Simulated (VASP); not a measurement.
# AlCo (Pm-3m) in VASP: single point with PBE

Aim: the single point of AlCo with PBE.

Everything below comes from runs of VASP 6.6.1. Logs are shortened: lines on timing, memory, paths and dates and some standing lists are left out, and cuts for length are marked.

## (1) The cell of the first run

The structure is cubic, space group Pm-3m (No. 221). Conventional cell: a = 2.852 Å, b = 2.852 Å, c = 2.852 Å, α = 90.00°, β = 90.00°, γ = 90.00°. Co (site symmetry m-3m) has 8 Al at 2.47 Å and 6 Co at 2.85 Å within 3.3 Å. Al (site symmetry m-3m) has 8 Co at 2.47 Å and 6 Al at 2.85 Å within 3.3 Å.

## (2) Single point, PBE

INCAR reads:

```
SYSTEM = AlCo
ALGO     = Normal         ! electronic algorithm
EDIFF    = 1E-6           ! SCF threshold, eV
ENCUT    = 600            ! plane-wave cutoff, eV
GGA      = PE             ! functional
GGA_COMPAT= .False.      
ISIF     = 2              ! what is computed and relaxed
ISMEAR   = 0              ! smearing method
LASPH    = .True.         ! aspherical terms in the spheres
LCHARG   = .True.         ! write CHGCAR
LELF     = .True.         ! ELF
LREAL    = .False.        ! projectors in reciprocal space
LVHAR    = .True.       
LWAVE    = .False.        ! write WAVECAR
NBANDS   = 13             ! bands
NELM     = 120            ! most SCF steps
PREC     = Accurate       ! precision mode
SIGMA    = 0.1            ! smearing width, eV
```

KPOINTS reads:

```
k-points
0
Gamma
  14 14 14
  0 0 0
```

POSCAR reads:

```
AlCo
1.0
    2.8517131177      0.0000000000      0.0000000000
    0.0000000000      2.8517131177      0.0000000000
    0.0000000000      0.0000000000      2.8517131177
Co Al
1 1
Direct
    0.0000000000      0.0000000000      0.0000000000
    0.5000000000      0.5000000000      0.5000000000
```

Potentials or basis: VASP PAW PBE potentials, release 64 (Co, Al).

Started as:

```
$ cat potpaw_PBE.64/Co/POTCAR potpaw_PBE.64/Al/POTCAR > POTCAR
$ mpirun -np 1 vasp_std > vasp.out
```

OUTCAR:

```text
SYSTEM = AlCo
   EDIFF = 1E-6
   ENCUT = 600
   GGA = PE
   ISIF = 2
   ISMEAR = 0
   LASPH = .True.
   LREAL = .False.
   NELM = 120
   PREC = Accurate

 ion  position               nearest neighbor table
   1  0.000  0.000  0.000-   2 2.47   2 2.47   2 2.47   2 2.47   2 2.47   2 2.47   2 2.47   2 2.47

   2  0.500  0.500  0.500-   1 2.47   1 2.47   1 2.47   1 2.47   1 2.47   1 2.47   1 2.47   1 2.47

  LATTYP: Found a simple cubic cell.
 ALAT       =     2.8517131177

  Lattice vectors:

 A1 = (   2.8517131177,   0.0000000000,   0.0000000000)
 A2 = (   0.0000000000,   2.8517131177,   0.0000000000)
 A3 = (   0.0000000000,   0.0000000000,   2.8517131177)

Analysis of symmetry for initial positions (statically):
=====================================================================
 Subroutine PRICEL returns:
 Original cell was already a primitive cell.

 Routine SETGRP: Setting up the symmetry group for a
 simple cubic supercell.

 Subroutine GETGRP returns: Found 48 space group operations
 (whereof 48 operations were pure point group operations)
 out of a pool of 48 trial point group operations.

The static configuration has the point symmetry O_h .

Analysis of symmetry for dynamics (positions and initial velocities):
=====================================================================
 Subroutine PRICEL returns:
 Original cell was already a primitive cell.

 Routine SETGRP: Setting up the symmetry group for a
 simple cubic supercell.

 Subroutine GETGRP returns: Found 48 space group operations
 (whereof 48 operations were pure point group operations)
 out of a pool of 48 trial point group operations.

The dynamic configuration has the point symmetry O_h .

 Subroutine INISYM returns: Found 48 space group operations
 (whereof 48 operations are pure point group operations),
 and found     1 'primitive' translations

----------------------------------------------------------------------------------------

                                     Primitive cell

  volume of cell :      23.1909

  direct lattice vectors                    reciprocal lattice vectors
     2.851713118  0.000000000  0.000000000     0.350666410  0.000000000  0.000000000
     0.000000000  2.851713118  0.000000000     0.000000000  0.350666410  0.000000000
     0.000000000  0.000000000  2.851713118     0.000000000  0.000000000  0.350666410

  length of vectors
     2.851713118  2.851713118  2.851713118     0.350666410  0.350666410  0.350666410

  position of ions in fractional coordinates (direct lattice)
     0.000000000  0.000000000  0.000000000
     0.500000000  0.500000000  0.500000000

[... 82 lines left out ...]
   ISIF   =      2    stress and relaxation
   ISYM   =      2    0-nonsym 1-usesym 2-fastsym
   POTIM  = 0.5000    time-step for ionic-motion
   TEBEG  =    0.0;   TEEND  =   0.0 temperature during run
   PSTRESS=    0.0 pullay stress
   NELECT =      12.0000    total number of electrons
   NUPDOWN=      -1.0000    fix difference up-down
   EMIN   =  10.00;   EMAX   =-10.00  energy-range for DOS
   EFERMI =   0.00;   METHOD = LEGACY
   ISMEAR =     0;   SIGMA  =   0.10  broadening in eV -4-tet -1-fermi 0-gaus
   EFERMI_NEDOS =   21; number of points for ismear=-14 and -15
   IALGO  =     38    algorithm
   IMIX   =      4    mixing-type and parameters
     AMIX     =   0.40;   BMIX     =  1.00
     AMIX_MAG =   1.60;   BMIX_MAG =  1.00
  volume/ion in A,a.u.               =      11.60        78.25
  Fermi-wavevector in a.u.,A,eV,Ry     =   1.314305  2.483676 23.502663  1.727397
  Thomas-Fermi vector in A             =   2.444567
   LORBIT       =      0    0 simple, 1 ext, 2 COOP (PROOUT), +10 PAW based schemes
   GGA     = PE    functional components
   LHFCALC =     F    Hartree Fock is set to
   AEXX    =    0.0000 exact exchange contribution
   IVDW    =     0    specifies the selected vdW correction
   LEPSILON=     F    determine dielectric tensor
   LRPA    =     F    only Hartree local field effects (RPA)
 non-spin polarized calculation
 Gauss-broadening in eV      SIGMA  =   0.10
  energy-cutoff  :      600.00
  volume of cell :       23.19
 maximum number of plane-waves:       804
 NGX is ok and might be reduce to    24

 number of electron      11.9999996 magnetization

 Free energy of the ion-electron system (eV)
  ---------------------------------------------------
  ext. energy  EPLUGINS =         0.00000000
  ---------------------------------------------------
  free energy    TOTEN  =       -11.99099003 eV

  energy without entropy =      -11.98744183  energy(sigma->0) =      -11.98921593

 E-fermi :  10.5623     XC(G=0): -12.2563

 val. band max:       10.5568339282   @ k =   0.5000   0.3571   0.0714
 cond. band min:      10.6305891020   @ k =   0.5000   0.2857   0.0000
 fundamental gap:      0.0737551737
 Fermi energy:        10.5622526540

 k-point     1 :       0.0000    0.0000    0.0000
  band No.  band energies     occupation
      1      -0.5119      2.00000
      2       7.5993      2.00000
      3       7.5993      2.00000
      4       9.7093      2.00000
      5       9.7093      2.00000
      6       9.7093      2.00000
      7      16.5064      0.00000
      8      16.5064      0.00000
      9      16.5064      0.00000
     10      19.2769      0.00000
     11      19.2769      0.00000
     12      25.6681      0.00000
     13      32.1466      0.00000
[... 354 lines left out ...]
  band No.  band energies     occupation
      1       2.5815      2.00000
      2       6.4995      2.00000
      3       8.0422      2.00000
      4       8.7136      2.00000
      5       9.0524      2.00000
      6       9.4699      2.00000
      7      11.2070      0.00000
      8      15.0058      0.00000
      9      18.9394      0.00000
     10      20.3428      0.00000
     11      22.6724      0.00000
     12      25.0561      0.00000
     13      27.3384      0.00000

 [... further k-points ...]
[... 5 lines left out ...]
  --------------------------------------------------------------------------------------
  -------------------------------------------------------------------------------------
  Total       -0.0032065     -0.0032065     -0.0032065     -0.0000000      0.0000000     -0.0000000
  in kB       -0.2215247     -0.2215247     -0.2215247     -0.0000000      0.0000000     -0.0000000
  external PRESSURE =      -0.2215247 kB  Pullay stress =       0.0000000 kB

 VOLUME and BASIS-vectors are now :
 -----------------------------------------------------------------------------
  energy-cutoff  :      600.00
  volume of cell :       23.19
      direct lattice vectors                 reciprocal lattice vectors
     2.851713118  0.000000000  0.000000000     0.350666410  0.000000000  0.000000000
     0.000000000  2.851713118  0.000000000     0.000000000  0.350666410  0.000000000
     0.000000000  0.000000000  2.851713118     0.000000000  0.000000000  0.350666410

 POSITION                                       TOTAL-FORCE (eV/Angst)
 -----------------------------------------------------------------------------------
      0.00000      0.00000      0.00000         0.000000      0.000000      0.000000
      1.42586      1.42586      1.42586         0.000000      0.000000      0.000000
 -----------------------------------------------------------------------------------
    total drift:                                0.000000      0.000000      0.000000

  FREE ENERGIE OF THE ION-ELECTRON SYSTEM (eV)
  ---------------------------------------------------
  free  energy   TOTEN  =       -11.9909900292 eV

  energy  without entropy=      -11.9874418322  energy(sigma->0) =      -11.98921593
```

Wall time 18 s (1 thread of Intel Xeon 8481C, shared host); peak memory 0.18 GiB.

What came out:

| Quantity | Value |
| --- | --- |
| Free energy | -11.9910 eV |
| Pressure | 0.0 GPa |
| Band gap on the k mesh | zero (bands 6 and 7 overlap by 2.63 eV) |

Levels at points of the mesh, in eV from the Fermi level:
```csv
k point,band 3,band 4,band 5,band 6,band 7,band 8,band 9,band 10
"(0.00, 0.00, 0.00)",-2.96,-0.85,-0.85,-0.85,5.94,5.94,5.94,8.71
"(0.50, 0.00, 0.00)",-2.38,-1.72,-1.72,-0.74,0.16,8.38,10.59,10.59
"(0.50, 0.50, 0.00)",-2.69,-2.69,-1.51,-1.51,-0.25,2.41,3.43,12.71
"(0.50, 0.50, 0.50)",-3.94,-0.21,-0.21,2.38,2.38,2.38,4.08,5.30
```

Caveat: the run has no spin polarisation. Spin polarisation is off, so any magnetic state and its effect on volume and gap are missing.

The gap in the log of VASP goes by the Fermi energy; the results here count the filled bands.